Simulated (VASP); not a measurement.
Input of a VASP 6.6.1 run:

File INCAR:

```
PREC = Accurate
ENCUT = 600
EDIFF = 1E-6
ISMEAR = 0
SIGMA = 0.01
LREAL = F
LASPH = T
NELM = 120
ALGO = Normal
ISIF = 2
LWAVE = F
LCHARG = T
GGA = CA
LELF = T
LVHAR = T
NBANDS = 16
GGA_COMPAT = F
```

Contents of KPOINTS:

```
Automatic mesh
0
Gamma
  12 12 6
```

Contents of POSCAR:

```
BN
1.0
    2.5405666218      0.0000000000      0.0000000000
   -1.2702833109      2.2001952345      0.0000000000
    0.0000000000      0.0000000000      4.2026461117
B N
2 2
Direct
    0.3333333333      0.6666666667     -0.0002367517
    0.6666666667      0.3333333333      0.4997632483
    0.3333333333      0.6666666667      0.3742367517
    0.6666666667      0.3333333333      0.8742367517
```

Potentials or basis: VASP PAW LDA potentials, release 64 (B, N).

Run with:

```bash
$ cat potpaw_LDA.64/B/POTCAR potpaw_LDA.64/N/POTCAR > POTCAR
$ mpirun -np 1 vasp_std > vasp.out
```

Task: Predict the pressure.

Result: -7.2 GPa.

Task: Estimate the band gap on the k mesh.

Result: 4.94 eV (least direct gap 8.18 eV).

Task: Predict the largest force.

Result: 0.007 eV/Å.

Stress tensor (GPa, compression positive):
```
-7.25  0.00  0.00
 0.00 -7.25  0.00
 0.00  0.00 -7.12
```

Caveat: the cell differs from its parent crystal (atoms moved along the polar distortion); the cell stands under tension. A k mesh can miss the band edges.

The LDA single point behind this (4 atoms in its input) took 18 s of wall time on one MPI rank of Intel Xeon 8481C. The host was shared with other jobs.
